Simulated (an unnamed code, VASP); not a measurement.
One calculation of TaC2, two programs

INCAR

```
PREC     = Accurate       # precision mode
ENCUT    = 1300           # plane-wave cutoff, eV
EDIFF    = 1E-7           # SCF threshold, eV
ISMEAR   = 0              # smearing method
SIGMA    = 0.1            # smearing width, eV
LREAL    = False          # projectors in reciprocal space
LASPH    = True           # aspherical terms in the spheres
NELM     = 120            # most SCF steps
ALGO     = Normal         # electronic algorithm
ISIF     = 3              # what is computed and relaxed
LWAVE    = False          # write WAVECAR
LCHARG   = False          # write CHGCAR
GGA      = PE             # functional
IBRION   = 2              # ionic algorithm
NSW      = 90             # ionic steps
EDIFFG   = -0.04          # ionic threshold
GGA_COMPAT= False        
NELMIN   = 4
```

File KPOINTS:

```
regular mesh
0
Gamma
  6 6 4
```

Contents of POSCAR:

```
TaC2
1.0
    2.9805074300      0.0000000000      0.0000000000
   -1.4902537100      2.5811951500      0.0000000000
    0.0000000000      0.0000000000      5.0607912500
Ta C
1 2
Direct
    0.0000000000      0.0000000000      0.0000000000
    0.3333333300      0.6666666700      0.2552000000
    0.6666666700      0.3333333300      0.7448000000
```

Input for the unnamed code:

```yaml
crystal:
  lattice:
    - [2.98050743, 0.0, 0.0]
    - [-1.49025371, 2.58119515, 0.0]
    - [0.0, 0.0, 5.06079125]
  atoms:
    - { symbol: Ta, position: [0.0, 0.0, 0.0] }
    - { symbol: C, position: [0.33333333, 0.66666667, 0.2552] }
    - { symbol: C, position: [0.66666667, 0.33333333, 0.7448] }
basis:
  ecutwfc: 420
kpoints:
  mp_grid: { grid: [6, 6, 4] }
hamiltonian:
  xc: pbe
scf:
  occupations: { method: gaussian, width: 0.1 }
  lower_state_search: "off"
output:
  forces: true
  stress: true
  eigenvalues: true
relax:
  adjacent_minimum: "off"
  f_tol: 0.04
  max_steps: 70
  cell: { stress_tol: 0.4 }
```

Change from the starting cell: species swapped into the TiSe2 type (P-3m1, No. 164).

Alike in both runs: task relaxation of cell and atoms; functional PBE; k mesh 6 × 6 × 4; occupations gaussian, width 0.1 eV; no spin polarisation.

|  | VASP | unnamed code |
| --- | --- | --- |
| version | VASP 6.6.1 | unnamed code |
| potentials or method | VASP PAW PBE potentials, release 64 (Ta_sv_GW, C_h), cutoff 1300 eV | scalar-relativistic, plane waves, PAW |
| valence electrons in the cell | 21 | 21 |

```csv
,VASP,unnamed code,unnamed code less VASP
"gap on the k mesh at the Fermi level, each at its own relaxed structure (eV)",none,none,-
relaxed volume (Å³/atom),15.89,16.41,+0.527
relaxed length of the cell vector where the two differ most in proportion (Å),5.298,5.471,+0.1729
```

A gap of «none» marks a metal or a gap that the smearing closes.

The k mesh is coarse, so the values compare programs but aren't converged. Neither program's run includes spin-orbit coupling. Noted on VASP's run: the volume moved by over 15 %.

Time and hardware:

|  | unnamed code | VASP |
| --- | --- | --- |
| wall time | 9.6 s | not given |
| run on | 1 thread | 1 core |
| processor | Intel Xeon Platinum 8488C (Sapphire Rapids) | Intel Xeon 6975P-C (Granite Rapids) |
| launch command | `dft run input.yaml --threads 1 --pin off --max-ram 2560MiB --backend cpu --events-out ev --progress --plain --runs-dir out` | `mpirun -np 1 vasp_std > vasp.out` |

Each time is that of a single run on a host shared with other jobs, which can slow it. The unnamed code's time covers its whole relaxation, of 9 steps. The unnamed code was a development build. These times show the scale of the cost.
